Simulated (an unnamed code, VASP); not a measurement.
**Two plane-wave programs on SrOs**

File INCAR:

```
  PREC = Accurate
  ENCUT = 600
  EDIFF = 1E-7
  ISMEAR = 0
  SIGMA = 0.1
  LREAL = False
  LASPH = True
  NELM = 60
  ALGO = Fast
  ISIF = 3
  LWAVE = False
  LCHARG = False
  GGA = PE
  IBRION = 2
  NSW = 100
  EDIFFG = -0.01
```

The input KPOINTS:

```
regular mesh
0
Gamma
  18 18 12
```

POSCAR

```
SrOs
1.0
    2.9956672751      0.0000000000      0.0000000000
    0.0000000000      2.9956672751      0.0000000000
    0.0000000000      0.0000000000      4.8129818131
Sr Os
1 1
Direct
    0.5000000000      0.5000000000      0.5000000000
    0.0000000000      0.0000000000      0.0000000000
```

Input for the unnamed code:

```yaml
crystal:
  lattice:
    - [2.9956672751, 0.0, 0.0]
    - [0.0, 2.9956672751, 0.0]
    - [0.0, 0.0, 4.8129818131]
  atoms:
    - { symbol: Sr, position: [0.5, 0.5, 0.5] }
    - { symbol: Os, position: [0.0, 0.0, 0.0] }
basis:
  ecutwfc: 420
kpoints:
  mp_grid: { grid: [18, 18, 12] }
hamiltonian:
  xc: pbe
scf:
  occupations: { method: gaussian, width: 0.1 }
output:
  forces: true
  stress: true
  eigenvalues: true
relax:
  adjacent_minimum: "off"
  f_tol: 0.01
  max_steps: 80
  cell: { stress_tol: 0.05 }
```

Alike in both runs: task relaxation of cell and atoms; functional PBE; k mesh 18 × 18 × 12; occupations gaussian, width 0.1 eV; no spin polarisation.

```csv
,VASP,unnamed code
version,VASP 6.6.1,unnamed code
potentials or method,"VASP PAW PBE potentials, release 64 (Sr_sv, Os)","scalar-relativistic, plane waves, PAW"
plane-wave cutoff (eV),600,420
valence electrons in the cell,18,26
```

```tsv
	VASP	unnamed code	unnamed code less VASP
gap on the k mesh at the Fermi level, each at its own relaxed structure (eV)	none	none	-
relaxed volume (Å³/atom)	21.80	21.64	-0.158
relaxed length of the cell vector where the two differ most in proportion (Å)	3.021	3.005	-0.0156
```

A gap of «none» marks a metal or a gap that the smearing closes. VASP's potentials hold 18 valence electrons a cell and the unnamed code's 26, so a difference there can come from the potentials and not from the codes.

Spin-orbit coupling is off throughout.

Time and hardware:

- unnamed code: 73 s of wall time on 1 thread of an Arm Neoverse V2, started by `dft run input.yaml --threads 1 --pin off --max-ram 2560MiB --backend cpu --events-out ev --progress --plain --runs-dir out`.

Each time is that of a single run on a shared host, so it is rough. The unnamed code's time covers its whole relaxation, of 5 steps. The unnamed code was a development build.
